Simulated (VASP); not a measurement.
Runs of VASP 6.6.1 on RuIF. The structure is that of space group P3m1 (No. 156), or close to it. The cells are those of the table. 

```csv
level,potentials or basis,cell,smearing,gap on the mesh (eV),largest force (eV/Å)
PBEsol,"VASP PAW PBE potentials, release 64 (Ru_pv, F, I)","a = 3.692, b = 3.692, c = 29.577 Å, angles 90.0, 90.0, 120.0°, 3 atoms",fermi-dirac 0.02 eV,(a),0.01
LDA,"VASP PAW LDA potentials, release 64 (Ru_pv, F, I)","a = 3.720, b = 3.720, c = 29.577 Å, angles 90.0, 90.0, 120.0°, 3 atoms",gaussian 0.01 eV,(b),0.94
LDA,"VASP PAW LDA potentials, release 64 (Ru_pv, F, I)","a = 3.660, b = 3.660, c = 29.577 Å, angles 90.0, 90.0, 120.0°, 3 atoms",fermi-dirac 0.02 eV,1.01,0.01
PBE,"VASP PAW PBE potentials, release 64 (Ru_pv, F, I)","a = 3.720, b = 3.720, c = 29.577 Å, angles 90.0, 90.0, 120.0°, 3 atoms",fermi-dirac 0.02 eV,1.04,0.28
```

Alike in all rows: task single point; no spin polarisation; k mesh 12 × 12 × 1; cutoff (eV) 520.

**Question.** Fill in the values left out.

**Answer.** (a) 1.03; (b) 0.95.

Caveats: spin-orbit coupling is left out, which moves the levels of the heavy elements; the PAW data sets were made with another functional, which shifts forces and pressure a little (some runs).

A k mesh can miss the band edges, and the runs leave out spin-orbit coupling on I, Ru.

Wall time of the runs with 3 atoms in the input: LDA single point (2 runs), 1.8 min each; PBEsol single point, 2 min; PBE single point, 2.3 min. They ran on one MPI rank of AMD EPYC 9R45 (Zen 5). Launch command: `mpirun -np 1 vasp_std > vasp.out`. The times give a sense of scale, and aren't a controlled comparison. The hosts were shared with other jobs.
